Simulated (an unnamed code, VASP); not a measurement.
# Two plane-wave programs on InSb3

The input POSCAR:

```
InSb3
1.0
    4.8063670000      0.0000000000      0.0000000000
    0.0000000000      4.8063670000      0.0000000000
    0.0000000000      0.0000000000      4.8063670000
Sb In
3 1
Direct
    0.5000000000      0.5000000000      0.0000000000
    0.0000000000      0.5000000000      0.5000000000
    0.5000000000      0.0000000000      0.5000000000
    0.0000000000      0.0000000000      0.0000000000
```

Contents of INCAR.step1:

```
SYSTEM = InSb3
  PREC = Accurate
  ENCUT = 400
  EDIFF = 1E-5
  ISMEAR = -1
  SIGMA = 0.05
  LREAL = .False.
  LASPH = .True.
  NELM = 120
  ALGO = Normal
  ISIF = 2
  LWAVE = .True.
  LCHARG = .False.
  GGA = PE
  NBANDS = 22
  GGA_COMPAT = .False.
```

The input INCAR.step2:

```
SYSTEM = InSb3
  PREC = Accurate
  ENCUT = 400
  EDIFF = 1E-6
  ISMEAR = -1
  SIGMA = 0.05
  LREAL = .False.
  LASPH = .True.
  NELM = 120
  ALGO = Normal
  ISIF = 2
  LWAVE = .False.
  LCHARG = .False.
  GGA = PE
  LHFCALC = .True.
  AEXX = 0.25
  PRECFOCK = Normal
  ISTART = 1
  NBANDS = 22
  GGA_COMPAT = .False.
```

File KPOINTS:

```
regular mesh
0
Gamma
  4 4 4
  0 0 0
```

File input:

```
crystal:
  lattice:
    - [4.806367, 0.0, 0.0]
    - [0.0, 4.806367, 0.0]
    - [0.0, 0.0, 4.806367]
  atoms:
    - { symbol: Sb, position: [0.5, 0.5, 0.0] }
    - { symbol: Sb, position: [0.0, 0.5, 0.5] }
    - { symbol: Sb, position: [0.5, 0.0, 0.5] }
    - { symbol: In, position: [0.0, 0.0, 0.0] }
hamiltonian:
  xc: pbe0
  pseudopotentials: { kind: paw }
kpoints:
  mp_grid: { grid: [4, 4, 4] }
scf:
  occupations: { method: fermi_dirac, width: 0.05 }
output:
  forces: true
  stress: true
  eigenvalues: true
```

Alike in both runs: task single point; functional PBE0; k mesh 4 × 4 × 4; occupations fermi-dirac, width 0.05 eV; no spin polarisation.

|  | VASP | unnamed code |
| --- | --- | --- |
| version | VASP 6.6.1 | unnamed code |
| potentials or method | VASP PAW PBE potentials, release 64 (Sb, In_d) | unnamed-code PAW |
| plane-wave cutoff (eV) | 400 | 420 |
| valence electrons in the cell | 28 | 58 |

VASP gave:

- gap on the k mesh at the Fermi level (eV): none
- pressure (GPa): -2.0

Task: Estimate the unnamed code's values.

Result: gap on the k mesh at the Fermi level (eV): none; pressure (GPa): -1.2.

A gap of «none» marks a metal or a gap that the smearing closes. VASP's potentials hold 28 valence electrons a cell and the unnamed code's 58, so a difference there can come from the potentials and not from the codes.

Neither program's run includes spin-orbit coupling.

Time and hardware:

- unnamed code: 17 s of wall time on 1 NVIDIA H100 GPU, with 2 threads of an AMD EPYC 7R13 (Zen 3).

Each time is that of a single run on a shared host, so it is rough. A run may also have computed things that aren't shown. The unnamed code was a development build.
